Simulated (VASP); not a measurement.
# Au in VASP: single point with PBE

Aim: the single point of Au with PBE.

Everything below comes from runs of VASP 6.6.1. Logs are shortened: lines on timing, memory, paths and dates and some standing lists are left out, and cuts for length are marked.

### Step 1. The cell of the first run

The cell holds a slab with vacuum, 4 atoms: a = 2.940 Å, b = 2.940 Å, c = 20.215 Å, α = 90.00°, β = 90.00°, γ = 120.00°.

### Step 2. Single point, PBE

File INCAR:

```
PREC = Accurate
ENCUT = 400
EDIFF = 1E-6
ISMEAR = -1
SIGMA = 0.05
LREAL = F
LASPH = T
NELM = 120
ALGO = Normal
ISIF = 2
LWAVE = F
LCHARG = T
LDIPOL = T
IDIPOL = 3
DIPOL = 0.5 0.5 0.500
GGA = PE
LELF = T
LVHAR = T
LVACPOTAV = T
NBANDS = 30
GGA_COMPAT = F
NELMDL = -8
```

File KPOINTS:

```
regular mesh
0
Gamma
  13 13 1
```

File POSCAR:

```
Au
1.0
    2.9400990585      0.0000000000      0.0000000000
   -1.4700495293      2.5462004743      0.0000000000
    0.0000000000      0.0000000000     20.2150000000
Au
4
Direct
    0.0000000000      0.0000000000      0.3215423707
    0.3333333333      0.6666666667      0.4412057565
    0.6666666667      0.3333333333      0.5587942754
    0.0000000000      0.0000000000      0.6784576293
```

Potentials or basis: VASP PAW PBE potentials, release 64 (Au).

Run with:

```bash
$ cat potpaw_PBE.64/Au/POTCAR > POTCAR
$ mpirun -np 1 vasp_std > vasp.out
```

OUTCAR:

```text
PREC = Accurate
   ENCUT = 400
   EDIFF = 1E-6
   ISMEAR = -1
   LREAL = F
   LASPH = T
   NELM = 120
   ISIF = 2
   GGA = PE
   NELMDL = -8

 ion  position               nearest neighbor table
   1  0.000  0.000  0.322-   2 2.96   2 2.96   2 2.96
   2  0.333  0.667  0.441-   3 2.92   3 2.92   3 2.92   1 2.96   1 2.96   1 2.96
   3  0.667  0.333  0.559-   2 2.92   2 2.92   2 2.92   4 2.96   4 2.96   4 2.96
   4  0.000  0.000  0.678-   3 2.96   3 2.96   3 2.96

  LATTYP: Found a hexagonal cell.
 ALAT       =     2.9400990585
 C/A-ratio  =     6.8756186774

  Lattice vectors:

 A1 = (   2.9400990585,   0.0000000000,   0.0000000000)
 A2 = (  -1.4700495293,   2.5462004743,   0.0000000000)
 A3 = (   0.0000000000,   0.0000000000,  20.2150000000)

Analysis of symmetry for initial positions (statically):
=====================================================================
 Subroutine PRICEL returns:
 Original cell was already a primitive cell.

 Routine SETGRP: Setting up the symmetry group for a
 hexagonal supercell.

 Subroutine GETGRP returns: Found 12 space group operations
 (whereof 12 operations were pure point group operations)
 out of a pool of 24 trial point group operations.

The static configuration has the point symmetry D_3d.

Analysis of symmetry for dynamics (positions and initial velocities):
=====================================================================
 Subroutine PRICEL returns:
 Original cell was already a primitive cell.

 Routine SETGRP: Setting up the symmetry group for a
 hexagonal supercell.

 Subroutine GETGRP returns: Found 12 space group operations
 (whereof 12 operations were pure point group operations)
 out of a pool of 24 trial point group operations.

The dynamic configuration has the point symmetry D_3d.

 Subroutine INISYM returns: Found 12 space group operations
 (whereof 12 operations are pure point group operations),
 and found     1 'primitive' translations

----------------------------------------------------------------------------------------

                                     Primitive cell

  volume of cell :     151.3311

  direct lattice vectors                    reciprocal lattice vectors
     2.940099058  0.000000000  0.000000000     0.340124594  0.196371026  0.000000000
    -1.470049529  2.546200474  0.000000000     0.000000000  0.392742052  0.000000000
     0.000000000  0.000000000 20.215000000     0.000000000  0.000000000  0.049468217

  length of vectors
     2.940099058  2.940099059 20.215000000     0.392742052  0.392742052  0.049468217

  position of ions in fractional coordinates (direct lattice)
     0.000000000  0.000000000  0.321542371
     0.333333333  0.666666667  0.441205756
     0.666666667  0.333333333  0.558794275
     0.000000000  0.000000000  0.678457629

  ion indices of the primitive-cell ions
   primitive index   ion index
                 1           1
                 2           2
                 3           3
                 4           4

----------------------------------------------------------------------------------------

 KPOINTS: regular mesh

Automatic generation of k-mesh.
 Grid dimensions read from file:
 generate k-points for:   13   13    1

 Generating k-lattice:

  Cartesian coordinates                     Fractional coordinates (reciprocal lattice)
     0.026163430  0.015105464  0.000000000     0.076923077 -0.000000000  0.000000000
     0.000000000  0.030210927  0.000000000     0.000000000  0.076923077  0.000000000
     0.000000000  0.000000000  0.049468217     0.000000000  0.000000000  1.000000000

  Length of vectors
     0.030210927  0.030210927  0.049468217

  Shift w.r.t. Gamma in fractional coordinates (k-lattice)
     0.000000000  0.000000000  0.000000000

 Subroutine IBZKPT returns following result:
 ===========================================

 Found     21 irreducible k-points:

 Following reciprocal coordinates:
            Coordinates               Weight
  0.000000  0.000000  0.000000      1.000000
  0.076923 -0.000000  0.000000      6.000000
  0.153846 -0.000000  0.000000      6.000000
  0.230769  0.000000  0.000000      6.000000
  0.307692 -0.000000  0.000000      6.000000
  0.384615 -0.000000  0.000000      6.000000
[... 13 lines left out ...]
  0.384615  0.230769  0.000000      6.000000
  0.307692  0.307692  0.000000      6.000000
   k-points           NKPTS =     21   k-points in BZ     NKDIM =     21   number of bands    NBANDS=     30
   number of dos      NEDOS =    301   number of ions     NIONS =      4
   total plane-waves  NPLWV =  56000
   dimension x,y,z NGX =    20 NGY =   20 NGZ =  140
   dimension x,y,z NGXF=    40 NGYF=   40 NGZF=  280
   ions per type =               4
   NGX,Y,Z   is equivalent  to a cutoff of  11.31, 11.31, 11.51 a.u.
   NGXF,Y,Z  is equivalent  to a cutoff of  22.62, 22.62, 23.03 a.u.
 SYSTEM =  unknown system
   PREC   = accura    normal or accurate (medium, high low for compatibility)
   ISTART =      0    job   : 0-new  1-cont  2-samecut
   ICHARG =      2    charge: 1-file 2-atom 10-const
   ISPIN  =      1    spin polarized calculation?
   LNONCOLLINEAR =      F non collinear calculations
   LSORBIT =      F    spin-orbit coupling
   LASPH  =      T    aspherical Exc in radial PAW
   ENCUT  =  400.0 eV  29.40 Ry    5.42 a.u.   4.79  4.79 32.97*2*pi/ulx,y,z
   NELM   =    120;   NELMIN=  2; NELMDL= -8     # of ELM steps
   EDIFF  = 0.1E-05   stopping-criterion for ELM
   LREAL  =      F    real-space projection
   EDIFFG = 0.1E-04   stopping-criterion for IOM
   NSW    =      0    number of steps for IOM
   IBRION =     -1    ionic relax: 0-MD 1-quasi-New 2-CG
   NFREE  =      0    steps in history (QN), initial steepest desc. (CG)
   ISIF   =      2    stress and relaxation
   ISYM   =      2    0-nonsym 1-usesym 2-fastsym
   POTIM  = 0.5000    time-step for ionic-motion
   TEBEG  =    0.0;   TEEND  =   0.0 temperature during run
   PSTRESS=    0.0 pullay stress
   NELECT =      44.0000    total number of electrons
   NUPDOWN=      -1.0000    fix difference up-down
   EMIN   =  10.00;   EMAX   =-10.00  energy-range for DOS
   EFERMI =   0.00;   METHOD = LEGACY
   ISMEAR =    -1;   SIGMA  =   0.05  broadening in eV -4-tet -1-fermi 0-gaus
   EFERMI_NEDOS =   21; number of points for ismear=-14 and -15
   IALGO  =     38    algorithm
   IMIX   =      4    mixing-type and parameters
     AMIX     =   0.40;   BMIX     =  1.00
     AMIX_MAG =   1.60;   BMIX_MAG =  1.00
  volume/ion in A,a.u.               =      37.83       255.31
  Fermi-wavevector in a.u.,A,eV,Ry     =   1.084550  2.049503 16.003838  1.176249
  Thomas-Fermi vector in A             =   2.220643
   LORBIT       =      0    0 simple, 1 ext, 2 COOP (PROOUT), +10 PAW based schemes
   GGA     = PE    functional components
   LHFCALC =     F    Hartree Fock is set to
   AEXX    =    0.0000 exact exchange contribution
   IVDW    =     0    specifies the selected vdW correction
   LEPSILON=     F    determine dielectric tensor
   LRPA    =     F    only Hartree local field effects (RPA)
 non-spin polarized calculation
  energy-cutoff  :      400.00
  volume of cell :      151.33
 maximum number of plane-waves:      2762
 NGX is ok and might be reduce to    20

 number of electron      44.0000005 magnetization

 dipolmoment           0.000000      0.000000     -0.000004 electrons x Angstroem

 Free energy of the ion-electron system (eV)
  ---------------------------------------------------
  ext. energy  EPLUGINS =         0.00000000
  ---------------------------------------------------
  free energy    TOTEN  =       -12.21531087 eV

  energy without entropy =      -12.19691662  energy(sigma->0) =      -12.20611375

 E-fermi :   1.1816     XC(G=0):  -6.6657

 val. band max:        1.1745486901   @ k =   0.1538  -0.0000   0.0000
 cond. band min:       1.4036654060   @ k =   0.3846  -0.0000   0.0000
 fundamental gap:      0.2291167159
 Fermi energy:         1.1815518213

 k-point     1 :       0.0000    0.0000    0.0000
  band No.  band energies     occupation
      1      -7.5087      2.00000
      2      -6.3424      2.00000
      3      -5.3794      2.00000
      4      -5.3322      2.00000
      5      -3.0618      2.00000
      6      -2.9860      2.00000
[... 22 lines left out ...]
     29       8.1583      0.00000
     30      10.9571      0.00000

 k-point     2 :       0.0769   -0.0000    0.0000
  band No.  band energies     occupation
      1      -7.3365      2.00000
      2      -6.1736      2.00000
      3      -5.2118      2.00000
      4      -5.1840      2.00000
      5      -3.1559      2.00000
      6      -3.0986      2.00000
[... 22 lines left out ...]
     29       8.2860      0.00000
     30      11.0962      0.00000

 k-point     3 :       0.1538   -0.0000    0.0000
  band No.  band energies     occupation
      1      -6.8459      2.00000
      2      -5.7105      2.00000
      3      -4.8081      2.00000
      4      -4.7524      2.00000
      5      -3.4394      2.00000
      6      -3.2657      2.00000
[... 22 lines left out ...]
     29       8.6681      0.00000
     30      11.5001      0.00000

 k-point     4 :       0.2308    0.0000    0.0000
  band No.  band energies     occupation
      1      -6.1407      2.00000
      2      -5.1466      2.00000
      3      -4.4762      2.00000
      4      -4.2401      2.00000
      5      -3.7880      2.00000
      6      -3.3800      2.00000
[... 517 lines left out ...]
     29       8.4237      0.00000
     30       9.8745      0.00000

 k-point    20 :       0.3846    0.2308    0.0000
  band No.  band energies     occupation
      1      -4.4282      2.00000
      2      -4.3896      2.00000
      3      -4.0521      2.00000
      4      -3.7740      2.00000
      5      -3.7363      2.00000
      6      -3.4711      2.00000
[... 22 lines left out ...]
     29       8.8068      0.00000
     30       8.8327      0.00000

 k-point    21 :       0.3077    0.3077    0.0000
  band No.  band energies     occupation
      1      -4.2485      2.00000
      2      -4.1859      2.00000
      3      -4.0115      2.00000
      4      -3.6663      2.00000
      5      -3.6020      2.00000
      6      -3.4550      2.00000
[... 22 lines left out ...]
     29       7.7488      0.00000
     30       8.6276      0.00000

------------------------ aborting loop because EDIFF is reached ----------------------------------------

  FORCE on cell =-STRESS in cart. coord.  units (eV):
  Direction    XX          YY          ZZ          XY          YZ          ZX
  --------------------------------------------------------------------------------------
  -------------------------------------------------------------------------------------
  Total       -2.5542471     -2.5542471     -0.0538866      0.0000000      0.0000000     -0.0000000
  in kB      -27.0423974    -27.0423974     -0.5705095      0.0000000      0.0000000     -0.0000000
  external PRESSURE =     -18.2184348 kB  Pullay stress =       0.0000000 kB

 VOLUME and BASIS-vectors are now :
 -----------------------------------------------------------------------------
  energy-cutoff  :      400.00
  volume of cell :      151.33
      direct lattice vectors                 reciprocal lattice vectors
     2.940099058  0.000000000  0.000000000     0.340124594  0.196371026  0.000000000
    -1.470049529  2.546200474  0.000000000     0.000000000  0.392742052  0.000000000
     0.000000000  0.000000000 20.215000000     0.000000000  0.000000000  0.049468217

 POSITION                                       TOTAL-FORCE (eV/Angst)
 -----------------------------------------------------------------------------------
      0.00000      0.00000      6.49998        -0.000000      0.000000      0.001328
     -0.00000      1.69747      8.91897         0.000000      0.000000     -0.000002
      1.47005      0.84873     11.29603         0.000000      0.000000      0.000002
      0.00000      0.00000     13.71502         0.000000      0.000000     -0.001328
 -----------------------------------------------------------------------------------
    total drift:                               -0.000000      0.000000     -0.000675

  FREE ENERGIE OF THE ION-ELECTRON SYSTEM (eV)
  ---------------------------------------------------
  free  energy   TOTEN  =       -12.2153108730 eV

  energy  without entropy=      -12.1969166176  energy(sigma->0) =      -12.20611375

 vacuum level on the upper side and lower side of the slab         6.503         6.503
```

It took 78 s on 1 thread of Intel Xeon (Emerald Rapids), shared host; peak memory 0.23 GiB.

Results:

- Free energy: -12.2153 eV
- Band gap on the k mesh: zero (bands 22 and 23 overlap by 4.75 eV)

Levels at points of the mesh, in eV from the Fermi level:
| k point | band 19 | band 20 | band 21 | band 22 | band 23 | band 24 | band 25 | band 26 | band 27 | band 28 |
| --- | --- | --- | --- | --- | --- | --- | --- | --- | --- | --- |
| (0.00, 0.00, 0.00) | -2.56 | -2.09 | -2.09 | -1.79 | -1.79 | -0.93 | 0.48 | 4.72 | 5.05 | 6.63 |

Caveat: spin-orbit coupling is left out, which moves the levels of the heavy elements.

The gap in the log of VASP goes by the Fermi energy; the results here count the filled bands.